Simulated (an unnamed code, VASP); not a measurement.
**Two plane-wave programs on Re**

```xyz
2
Lattice="2.7392 0.0000 0.0000 -1.3696 2.3722 0.0000 0.0000 0.0000 4.4119" Properties=species:S:1:pos:R:3 pbc="T T T"
Re    0.0000    1.5815    1.1030
Re    1.3696    0.7907    3.3089
```

Alike in both runs: task single point; functional LDA; k mesh 11 × 11 × 6; occupations fermi-dirac, width 0.1 eV; no spin polarisation.

|  | VASP | unnamed code |
| --- | --- | --- |
| version | VASP 6.6.1 | unnamed code |
| potentials or method | VASP PAW LDA potentials, release 64 (Re), cutoff 600 eV | plane waves (420 eV) with PAW, scalar-relativistic |
| valence electrons in the cell | 14 | 30 |

```csv
,VASP,unnamed code,unnamed code less VASP
pressure (GPa),1.7,0.1,-1.67
"traceless stress, the component that is largest in VASP (GPa)",0.31,0.44,+0.132
```

LDA's correlation is that of Perdew and Zunger in VASP and of Perdew and Wang (1992) in the unnamed code. VASP's potentials hold 14 valence electrons a cell and the unnamed code's 30, so a difference there can come from the potentials and not from the codes.

Neither program's run includes spin-orbit coupling.

Cost of the runs:

|  | VASP | unnamed code |
| --- | --- | --- |
| wall time | not given | 0.58 s |
| run on | 1 core | 2 threads |
| processor | Intel Xeon 6975P-C | Intel Xeon 6975P-C (Granite Rapids) |
| launch command | `mpirun -np 1 vasp_std > vasp.out` | `dft run input.yaml --threads 2 --pin off --max-ram 5120MiB --backend cpu --events-out ev --progress --plain --runs-dir out` |

Each run was timed once on a shared host, so it is rough. A time includes anything else that the run computed. The unnamed code was a development build.
